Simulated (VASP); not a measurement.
# NaAl3O (Pm-3m) in VASP: further runs

NaAl3O is run at these levels: PBE; tasks: relaxation of cell and atoms.

Program: VASP 6.6.1. These are calculated values, not measurements. Logs are shortened: lines on timing, memory, paths and dates and some standing lists are left out, and cuts for length are marked.

### 1 The cell of the first run

It takes space group Pm-3m (No. 221, cubic). Conventional cell: a = 4.424 Å, b = 4.424 Å, c = 4.424 Å, α = 90.00°, β = 90.00°, γ = 90.00°. Within 4.1 Å of Na (site symmetry m-3m) lie 12 Al at 3.13 Å and 8 O at 3.83 Å. Within 2.9 Å of Al (site symmetry 4/mmm) lie 2 O at 2.21 Å. Within 2.9 Å of O (site symmetry m-3m) lie 6 Al at 2.21 Å.

The cell was generated, and may not be a known phase.

### 2 Relaxation of cell and atoms, PBE

File INCAR:

```
PREC = Accurate
ENCUT = 600
EDIFF = 1E-7
ISMEAR = 0
SIGMA = 0.1
LREAL = F
LASPH = T
NELM = 120
ALGO = Normal
ISIF = 3
LWAVE = F
LCHARG = F
GGA = PE
IBRION = 2
NSW = 100
EDIFFG = -0.01
GGA_COMPAT = F
NELMIN = 4
```

File KPOINTS:

```
regular mesh
0
Gamma
  8 8 8
```

File POSCAR:

```
NaAl3O
1.0
    4.4238491031      0.0000000000      0.0000000000
    0.0000000000      4.4238491031      0.0000000000
    0.0000000000      0.0000000000      4.4238491031
Na Al O
1 3 1
Direct
    0.0000000000      0.0000000000      0.0000000000
    0.0000000000      0.5000000000      0.5000000000
    0.5000000000      0.0000000000      0.5000000000
    0.5000000000      0.5000000000      0.0000000000
    0.5000000000      0.5000000000      0.5000000000
```

Potentials or basis: VASP PAW PBE potentials, release 64 (Na_pv, Al, O).

Launch:

```bash
> cat potpaw_PBE.64/Na_pv/POTCAR potpaw_PBE.64/Al/POTCAR potpaw_PBE.64/O/POTCAR > POTCAR
> mpirun -np 1 vasp_std > vasp.out
```

OUTCAR:

```text
PREC = Accurate
   ENCUT = 600
   EDIFF = 1E-7
   ISMEAR = 0
   LREAL = F
   LASPH = T
   NELM = 120
   ISIF = 3
   GGA = PE
   IBRION = 2
   NSW = 100
   EDIFFG = -0.01
   NELMIN = 4

 ion  position               nearest neighbor table
   1  0.000  0.000  0.000-
   2  0.000  0.500  0.500-   5 2.21   5 2.21   3 3.13   4 3.13   3 3.13   3 3.13   4 3.13   4 3.13
                             4 3.13   3 3.13
   3  0.500  0.000  0.500-   5 2.21   5 2.21   2 3.13   4 3.13   2 3.13   4 3.13   4 3.13   4 3.13
                             2 3.13   2 3.13
   4  0.500  0.500  0.000-   5 2.21   5 2.21   2 3.13   2 3.13   3 3.13   3 3.13   3 3.13   3 3.13
                             2 3.13   2 3.13
   5  0.500  0.500  0.500-   2 2.21   3 2.21   4 2.21   4 2.21   3 2.21   2 2.21

  LATTYP: Found a simple cubic cell.
 ALAT       =     4.4238491031

  Lattice vectors:

 A1 = (   4.4238491031,   0.0000000000,   0.0000000000)
 A2 = (   0.0000000000,   4.4238491031,   0.0000000000)
 A3 = (   0.0000000000,   0.0000000000,   4.4238491031)

Analysis of symmetry for initial positions (statically):
=====================================================================
 Subroutine PRICEL returns:
 Original cell was already a primitive cell.

 Routine SETGRP: Setting up the symmetry group for a
 simple cubic supercell.

 Subroutine GETGRP returns: Found 48 space group operations
 (whereof 48 operations were pure point group operations)
 out of a pool of 48 trial point group operations.

The static configuration has the point symmetry O_h .

Analysis of symmetry for dynamics (positions and initial velocities):
=====================================================================
 Subroutine PRICEL returns:
 Original cell was already a primitive cell.

 Routine SETGRP: Setting up the symmetry group for a
 simple cubic supercell.

 Subroutine GETGRP returns: Found 48 space group operations
 (whereof 48 operations were pure point group operations)
 out of a pool of 48 trial point group operations.

The dynamic configuration has the point symmetry O_h .

 Subroutine INISYM returns: Found 48 space group operations
 (whereof 48 operations are pure point group operations),
 and found     1 'primitive' translations

----------------------------------------------------------------------------------------

                                     Primitive cell

  volume of cell :      86.5767

  direct lattice vectors                    reciprocal lattice vectors
     4.423849103  0.000000000  0.000000000     0.226047493  0.000000000  0.000000000
     0.000000000  4.423849103  0.000000000     0.000000000  0.226047493  0.000000000
     0.000000000  0.000000000  4.423849103     0.000000000  0.000000000  0.226047493

  length of vectors
     4.423849103  4.423849103  4.423849103     0.226047493  0.226047493  0.226047493

  position of ions in fractional coordinates (direct lattice)
     0.000000000  0.000000000  0.000000000
     0.000000000  0.500000000  0.500000000
     0.500000000  0.000000000  0.500000000
     0.500000000  0.500000000  0.000000000
     0.500000000  0.500000000  0.500000000

  ion indices of the primitive-cell ions
   primitive index   ion index
                 1           1
                 2           2
                 3           3
                 4           4
                 5           5

----------------------------------------------------------------------------------------

 KPOINTS: regular mesh

Automatic generation of k-mesh.
 Grid dimensions read from file:
 generate k-points for:    8    8    8

 Generating k-lattice:

  Cartesian coordinates                     Fractional coordinates (reciprocal lattice)
     0.028255937  0.000000000  0.000000000     0.125000000  0.000000000  0.000000000
     0.000000000  0.028255937  0.000000000     0.000000000  0.125000000  0.000000000
     0.000000000  0.000000000  0.028255937     0.000000000  0.000000000  0.125000000

  Length of vectors
     0.028255937  0.028255937  0.028255937

  Shift w.r.t. Gamma in fractional coordinates (k-lattice)
     0.000000000  0.000000000  0.000000000

 Subroutine IBZKPT returns following result:
 ===========================================

 Found     35 irreducible k-points:

 Following reciprocal coordinates:
            Coordinates               Weight
  0.000000  0.000000  0.000000      1.000000
  0.125000  0.000000  0.000000      6.000000
  0.250000  0.000000  0.000000      6.000000
  0.375000  0.000000  0.000000      6.000000
  0.500000  0.000000  0.000000      3.000000
  0.125000  0.125000  0.000000     12.000000
[... 16 lines left out ...]
  0.375000  0.375000  0.125000     24.000000
  0.500000  0.375000  0.125000     24.000000
 [... further k-points ...]
   k-points           NKPTS =     35   k-points in BZ     NKDIM =     35   number of bands    NBANDS=     15
   number of dos      NEDOS =    301   number of ions     NIONS =      5
   total plane-waves  NPLWV =  46656
   dimension x,y,z NGX =    36 NGY =   36 NGZ =   36
   dimension x,y,z NGXF=    72 NGYF=   72 NGZF=   72
   ions per type =               1   3   1
   NGX,Y,Z   is equivalent  to a cutoff of  13.53, 13.53, 13.53 a.u.
   NGXF,Y,Z  is equivalent  to a cutoff of  27.06, 27.06, 27.06 a.u.
 SYSTEM =  unknown system
   PREC   = accura    normal or accurate (medium, high low for compatibility)
   ISTART =      0    job   : 0-new  1-cont  2-samecut
   ICHARG =      2    charge: 1-file 2-atom 10-const
   ISPIN  =      1    spin polarized calculation?
   LNONCOLLINEAR =      F non collinear calculations
   LSORBIT =      F    spin-orbit coupling
   LASPH  =      T    aspherical Exc in radial PAW
   ENCUT  =  600.0 eV  44.10 Ry    6.64 a.u.   8.84  8.84  8.84*2*pi/ulx,y,z
   NELM   =    120;   NELMIN=  4; NELMDL= -5     # of ELM steps
   EDIFF  = 0.1E-06   stopping-criterion for ELM
   LREAL  =      F    real-space projection
   EDIFFG = -.1E-01   stopping-criterion for IOM
   NSW    =    100    number of steps for IOM
   IBRION =      2    ionic relax: 0-MD 1-quasi-New 2-CG
   NFREE  =      1    steps in history (QN), initial steepest desc. (CG)
   ISIF   =      3    stress and relaxation
   ISYM   =      2    0-nonsym 1-usesym 2-fastsym
   POTIM  = 0.5000    time-step for ionic-motion
   TEBEG  =    0.0;   TEEND  =   0.0 temperature during run
   PSTRESS=    0.0 pullay stress
   NELECT =      22.0000    total number of electrons
   NUPDOWN=      -1.0000    fix difference up-down
   EMIN   =  10.00;   EMAX   =-10.00  energy-range for DOS
   EFERMI =   0.00;   METHOD = LEGACY
   ISMEAR =     0;   SIGMA  =   0.10  broadening in eV -4-tet -1-fermi 0-gaus
   EFERMI_NEDOS =   21; number of points for ismear=-14 and -15
   IALGO  =     38    algorithm
   IMIX   =      4    mixing-type and parameters
     AMIX     =   0.40;   BMIX     =  1.00
     AMIX_MAG =   1.60;   BMIX_MAG =  1.00
  volume/ion in A,a.u.               =      17.32       116.85
  Fermi-wavevector in a.u.,A,eV,Ry     =   1.036928  1.959510 14.629262  1.075220
  Thomas-Fermi vector in A             =   2.171342
   LORBIT       =      0    0 simple, 1 ext, 2 COOP (PROOUT), +10 PAW based schemes
   GGA     = PE    functional components
   LHFCALC =     F    Hartree Fock is set to
   AEXX    =    0.0000 exact exchange contribution
   IVDW    =     0    specifies the selected vdW correction
   LEPSILON=     F    determine dielectric tensor
   LRPA    =     F    only Hartree local field effects (RPA)
 conjugate gradient relaxation of ions
 non-spin polarized calculation
 Gauss-broadening in eV      SIGMA  =   0.10
  energy-cutoff  :      600.00
  volume of cell :       86.58
 maximum number of plane-waves:      2945
 NGX is ok and might be reduce to    36

--------------------------------------- Ionic step        1  -------------------------------------------

 number of electron      22.0000003 magnetization

 Free energy of the ion-electron system (eV)
  ---------------------------------------------------
  ext. energy  EPLUGINS =         0.00000000
  ---------------------------------------------------
  free energy    TOTEN  =       -18.25761141 eV

  energy without entropy =      -18.24710920  energy(sigma->0) =      -18.25236031

------------------------ aborting loop because EDIFF is reached ----------------------------------------

  FORCE on cell =-STRESS in cart. coord.  units (eV):
  Direction    XX          YY          ZZ          XY          YZ          ZX
  --------------------------------------------------------------------------------------
  -------------------------------------------------------------------------------------
  Total        0.2551951      0.2551951      0.2551951      0.0000000     -0.0000000      0.0000000
  in kB        4.7226097      4.7226097      4.7226097      0.0000000     -0.0000000      0.0000000
  external PRESSURE =       4.7226097 kB  Pullay stress =       0.0000000 kB
[... 63 lines left out ...]
  energy  without entropy=      -18.2483464237  energy(sigma->0) =      -18.25355177

--------------------------------------- Ionic step        3  -------------------------------------------

 number of electron      21.9999999 magnetization

 Free energy of the ion-electron system (eV)
  ---------------------------------------------------
  ext. energy  EPLUGINS =         0.00000000
  ---------------------------------------------------
  free energy    TOTEN  =       -18.25881290 eV

  energy without entropy =      -18.24843041  energy(sigma->0) =      -18.25362166

 E-fermi :   5.1962     XC(G=0):  -9.4057

 val. band max:        5.1568614709   @ k =   0.5000   0.3750   0.2500
 cond. band min:       5.2180303764   @ k =   0.2500   0.1250   0.1250
 fundamental gap:      0.0611689054
 Fermi energy:         5.1961762550

 k-point     1 :       0.0000    0.0000    0.0000
  band No.  band energies     occupation
      1     -18.5679      2.00000
      2     -18.5679      2.00000
      3     -18.5679      2.00000
      4     -14.5083      2.00000
      5      -1.8133      2.00000
      6      -1.0704      2.00000
      7      -1.0704      2.00000
      8      -1.0704      2.00000
      9       3.4225      2.00000
     10       3.4225      2.00000
     11       6.2495      0.00000
     12       6.2495      0.00000
     13       6.2495      0.00000
     14       9.5566      0.00000
     15       9.5566      0.00000
[... 397 lines left out ...]
 k-point    24 :       0.5000    0.3750    0.1250
  band No.  band energies     occupation
      1     -18.5725      2.00000
      2     -18.5716      2.00000
      3     -18.5678      2.00000
      4     -14.4198      2.00000
      5      -2.3450      2.00000
      6      -2.1510      2.00000
      7      -1.0881      2.00000
      8       1.9474      2.00000
      9       2.1928      2.00000
     10       3.5266      2.00000
     11       3.8543      2.00000
     12       5.8960      0.00000
     13       5.9334      0.00000
     14       8.7514      0.00000
     15       9.1186      0.00000

 [... further k-points ...]

------------------------ aborting loop because EDIFF is reached ----------------------------------------

  FORCE on cell =-STRESS in cart. coord.  units (eV):
  Direction    XX          YY          ZZ          XY          YZ          ZX
  --------------------------------------------------------------------------------------
  -------------------------------------------------------------------------------------
  Total       -0.0043977     -0.0043977     -0.0043977     -0.0000000      0.0000000     -0.0000000
  in kB       -0.0806028     -0.0806028     -0.0806028     -0.0000000      0.0000000     -0.0000000
  external PRESSURE =      -0.0806028 kB  Pullay stress =       0.0000000 kB
[... 20 lines left out ...]
  FREE ENERGIE OF THE ION-ELECTRON SYSTEM (eV)
  ---------------------------------------------------
  free  energy   TOTEN  =       -18.2588129001 eV

  energy  without entropy=      -18.2484304142  energy(sigma->0) =      -18.25362166

 reached required accuracy - stopping structural energy minimisation
```

Run time: 90 s. Hardware: 1 thread of Intel Xeon (Emerald Rapids), shared host; peak memory 0.24 GiB.

What came out:

| Item | Value |
| --- | --- |
| Free energy | -18.2588 eV |
| Relaxed volume | 17.48 Å³/atom |
| Relaxed cell | a = 4.438 Å, b = 4.438 Å, c = 4.438 Å, α = 90.00°, β = 90.00°, γ = 90.00° |
| Space group after relaxing (to 0.1 Å) | Pm-3m (No. 221) |
| Energy gained by relaxing | 0.2 meV/atom |
| Ionic steps | 3 |
| Pressure after relaxing | 0.0 GPa |
| Band gap on the k mesh | zero (bands 11 and 12 overlap by 1.45 eV) |

The path:
```
step  energy change (eV)  largest force (eV/Å)  pressure (GPa)  volume (Å³)
   1              0.0000                0.0000            0.47        86.58
   2             -0.0011                0.0000            0.11        87.22
   3             -0.0012                0.0000           -0.01        87.41
```

Final structure:
```cif
data_structure
_symmetry_space_group_name_H-M 'P 1'
_symmetry_Int_Tables_number 1
_cell_length_a 4.4381
_cell_length_b 4.4381
_cell_length_c 4.4381
_cell_angle_alpha 90.000
_cell_angle_beta 90.000
_cell_angle_gamma 90.000
_cell_volume 87.41
loop_
_atom_site_label
_atom_site_type_symbol
_atom_site_fract_x
_atom_site_fract_y
_atom_site_fract_z
_atom_site_occupancy
Na1 Na 0.00000 0.00000 0.00000 1
Al1 Al 0.00000 0.50000 0.50000 1
Al2 Al 0.50000 0.00000 0.50000 1
Al3 Al 0.50000 0.50000 0.00000 1
O1 O 0.50000 0.50000 0.50000 1
```

### 3 Relaxation of cell and atoms, PBE

This run uses another cell than the first one, of 12.87 Å³/atom.

File INCAR:

```
SYSTEM = NaAl3O
PREC = Accurate
ENCUT = 600
EDIFF = 1E-7
ISMEAR = 0
SIGMA = 0.1
LREAL = .False.
LASPH = .True.
NELM = 120
ALGO = Normal
ISIF = 3
LWAVE = .False.
LCHARG = .False.
GGA = PE
IBRION = 2
NSW = 90
EDIFFG = -0.04
GGA_COMPAT = .False.
NELMIN = 4
```

File KPOINTS:

```
regular mesh
0
Gamma
  4 4 4
  0 0 0
```

POSCAR: that of step 2 with these lines changed.

```diff
@@ -2,5 +2,5 @@
 1.0
-    4.4238491031      0.0000000000      0.0000000000
-    0.0000000000      4.4238491031      0.0000000000
-    0.0000000000      0.0000000000      4.4238491031
+    4.0072107400      0.0000000000      0.0000000000
+    0.0000000000      4.0072107400      0.0000000000
+    0.0000000000      0.0000000000      4.0072107400
 Na Al O
```

Potentials or basis: VASP PAW PBE potentials, release 64 (Na_pv, Al, O).

Launch:

```bash
> cat potpaw_PBE.64/Na_pv/POTCAR potpaw_PBE.64/Al/POTCAR potpaw_PBE.64/O/POTCAR > POTCAR
> mpirun -np 1 vasp_std > vasp.out
```

OUTCAR:

```text
SYSTEM = NaAl3O
   PREC = Accurate
   ENCUT = 600
   EDIFF = 1E-7
   ISMEAR = 0
   LREAL = .False.
   LASPH = .True.
   NELM = 120
   ISIF = 3
   GGA = PE
   IBRION = 2
   NSW = 90
   EDIFFG = -0.04
   NELMIN = 4

 ion  position               nearest neighbor table
   1  0.000  0.000  0.000-   2 2.83   3 2.83   4 2.83   2 2.83   3 2.83   2 2.83   4 2.83   2 2.83
                             3 2.83   4 2.83   3 2.83   4 2.83
   2  0.000  0.500  0.500-   5 2.00   5 2.00   4 2.83   1 2.83   1 2.83   4 2.83   1 2.83   3 2.83
                             1 2.83   3 2.83   4 2.83   3 2.83   4 2.83   3 2.83
   3  0.500  0.000  0.500-   5 2.00   5 2.00   4 2.83   1 2.83   1 2.83   4 2.83   2 2.83   4 2.83
                             2 2.83   4 2.83   1 2.83   2 2.83   1 2.83   2 2.83
   4  0.500  0.500  0.000-   5 2.00   5 2.00   3 2.83   1 2.83   2 2.83   3 2.83   2 2.83   1 2.83
                             3 2.83   3 2.83   1 2.83   2 2.83   2 2.83   1 2.83
   5  0.500  0.500  0.500-   2 2.00   3 2.00   4 2.00   4 2.00   3 2.00   2 2.00

  LATTYP: Found a simple cubic cell.
 ALAT       =     4.0072107400
[... 197 lines left out ...]
     14      13.3481      0.00000
[... 238 lines left out ...]
--------------------------------------- Ionic step        3  -------------------------------------------

 number of electron      22.0000014 magnetization

 Free energy of the ion-electron system (eV)
  ---------------------------------------------------
  ext. energy  EPLUGINS =         0.00000000
  ---------------------------------------------------
  free energy    TOTEN  =       -18.30594668 eV

  energy without entropy =      -18.28296483  energy(sigma->0) =      -18.29445576

 E-fermi :   5.3544     XC(G=0):  -9.4440

 val. band max:        5.0193569644   @ k =   0.5000   0.5000   0.5000
 cond. band min:       5.3962685760   @ k =   0.5000   0.2500   0.2500
 fundamental gap:      0.3769116116
 Fermi energy:         5.3544020616

 k-point     1 :       0.0000    0.0000    0.0000
  band No.  band energies     occupation
      1     -18.4468      2.00000
      2     -18.4468      2.00000
      3     -18.4468      2.00000
      4     -14.5634      2.00000
      5      -1.7671      2.00000
      6      -1.1031      2.00000
      7      -1.1031      2.00000
      8      -1.1031      2.00000
      9       3.5094      2.00000
     10       3.5094      2.00000
     11       6.3203      0.00000
     12       6.3203      0.00000
     13       6.3203      0.00000
     14       9.6693      0.00000
[... 193 lines left out ...]
  FREE ENERGIE OF THE ION-ELECTRON SYSTEM (eV)
  ---------------------------------------------------
  free  energy   TOTEN  =       -18.3059466818 eV

  energy  without entropy=      -18.2829648339  energy(sigma->0) =      -18.29445576

 reached required accuracy - stopping structural energy minimisation
```

CONTCAR:

```text
NaAl3O
   1.00000000000000
     4.4240820945267929    0.0000000000000000    0.0000000000000000
     0.0000000000000000    4.4240820945267929    0.0000000000000000
    -0.0000000000000000   -0.0000000000000000    4.4240820945267929
  Na              Al              O
     1     3     1
Direct
     0.0000000000000000    0.0000000000000000    0.0000000000000000
     0.0000000000000000    0.5000000000000000    0.5000000000000000
     0.5000000000000000    0.0000000000000000    0.5000000000000000
     0.5000000000000000    0.5000000000000000    0.0000000000000000
     0.5000000000000000    0.5000000000000000    0.5000000000000000

  0.00000000E+00  0.00000000E+00  0.00000000E+00
  0.00000000E+00  0.00000000E+00  0.00000000E+00
  0.00000000E+00  0.00000000E+00  0.00000000E+00
  0.00000000E+00  0.00000000E+00  0.00000000E+00
  0.00000000E+00  0.00000000E+00  0.00000000E+00
```

Run time: 43 s. Hardware: 1 thread of Intel Xeon 8481C, shared host; peak memory 0.18 GiB.

Results:

| Quantity | Value |
| --- | --- |
| Free energy | -18.3059 eV |
| Relaxed volume | 17.32 Å³/atom |
| Relaxed cell | a = 4.424 Å, b = 4.424 Å, c = 4.424 Å, α = 90.00°, β = 90.00°, γ = 90.00° |
| Space group after relaxing (to 0.1 Å) | Pm-3m (No. 221) |
| Energy gained by relaxing | 327.4 meV/atom |
| Ionic steps | 3 |
| Pressure after relaxing | 0.2 GPa |
| Band gap on the k mesh | zero (bands 11 and 12 overlap by 1.45 eV) |

The path:
| step | energy change (eV) | largest force (eV/Å) | pressure (GPa) | volume (Å³) |
| --- | --- | --- | --- | --- |
| 1 | 0.0000 | 0.0000 | 29.82 | 64.35 |
| 2 | -1.6261 | 0.0000 | -1.41 | 89.33 |
| 3 | -1.6368 | 0.0000 | 0.20 | 86.59 |

Final structure:
```
CELL_PARAMETERS angstrom
4.42408 0.00000 0.00000
0.00000 4.42408 0.00000
0.00000 0.00000 4.42408
ATOMIC_POSITIONS crystal
Na 0.00000 0.00000 0.00000
Al 0.00000 0.50000 0.50000
Al 0.50000 0.00000 0.50000
Al 0.50000 0.50000 0.00000
O 0.50000 0.50000 0.50000
```

Caveat: the k points lie up to 0.36 Å⁻¹ apart in the final cell, too coarse for converged energies and pressures of a metal; the volume moved by over 15 % at a fixed basis, so the end points are rough.

The gap in the log of VASP goes by the Fermi energy; the results here count the filled bands.